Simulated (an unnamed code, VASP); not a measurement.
## GaPt3 in VASP and in the unnamed code

File INCAR:

```
PREC = Accurate
ENCUT = 520
EDIFF = 1E-6
ISMEAR = 0
SIGMA = 0.15
LREAL = False
LASPH = True
NELM = 100
ALGO = Fast
ISIF = 2
LWAVE = False
LCHARG = False
GGA = CA
NBANDS = 30
```

The input KPOINTS:

```
regular mesh
0
Gamma
  14 14 14
```

The input POSCAR:

```
GaPt3
1.0
    3.9124888253     -0.4186796160     -0.4186796160
   -0.4186796160      3.9124888253     -0.4186796160
   -0.4186796160     -0.4186796160      3.9124888253
Ga Pt
1 3
Direct
    0.0000000000      0.0000000000      0.0000000000
    0.0000000000      0.5000000000      0.5000000000
    0.5000000000      0.5000000000      0.0000000000
    0.5000000000      0.0000000000      0.5000000000
```

Input for the unnamed code:

```yaml
crystal:
  lattice:
    - [3.9124888253, -0.418679616, -0.418679616]
    - [-0.418679616, 3.9124888253, -0.418679616]
    - [-0.418679616, -0.418679616, 3.9124888253]
  atoms:
    - { symbol: Ga, position: [0.0, 0.0, 0.0] }
    - { symbol: Pt, position: [0.0, 0.5, 0.5] }
    - { symbol: Pt, position: [0.5, 0.5, 0.0] }
    - { symbol: Pt, position: [0.5, 0.0, 0.5] }
basis:
  ecutwfc: 420
kpoints:
  mp_grid: { grid: [14, 14, 14] }
hamiltonian:
  xc: lda
scf:
  occupations: { method: gaussian, width: 0.15 }
output:
  forces: true
  stress: true
  eigenvalues: true
```

Alike in both runs: task single point; functional LDA; k mesh 14 × 14 × 14; occupations gaussian, width 0.15 eV; no spin polarisation.

|  | VASP | unnamed code |
| --- | --- | --- |
| version | VASP 6.6.1 | unnamed code |
| potentials or method | VASP PAW LDA potentials, release 64 (Ga_d, Pt) | scalar-relativistic, plane waves, PAW |
| plane-wave cutoff (eV) | 520 | 420 |
| valence electrons in the cell | 43 | 67 |

|  | VASP | unnamed code | unnamed code less VASP |
| --- | --- | --- | --- |
| gap on the k mesh at the Fermi level (eV) | none | none | - |
| pressure (GPa) | 26.1 | 24.9 | -1.13 |
| traceless stress, the component that is largest in VASP (GPa) | 10.49 | 10.28 | -0.214 |

LDA's correlation is that of Perdew and Zunger in VASP and of Perdew and Wang (1992) in the unnamed code. A gap of «none» marks a metal or a gap that the smearing closes. VASP's potentials hold 43 valence electrons a cell and the unnamed code's 67, so a difference there can come from the potentials and not from the codes.

Neither program's run includes spin-orbit coupling.
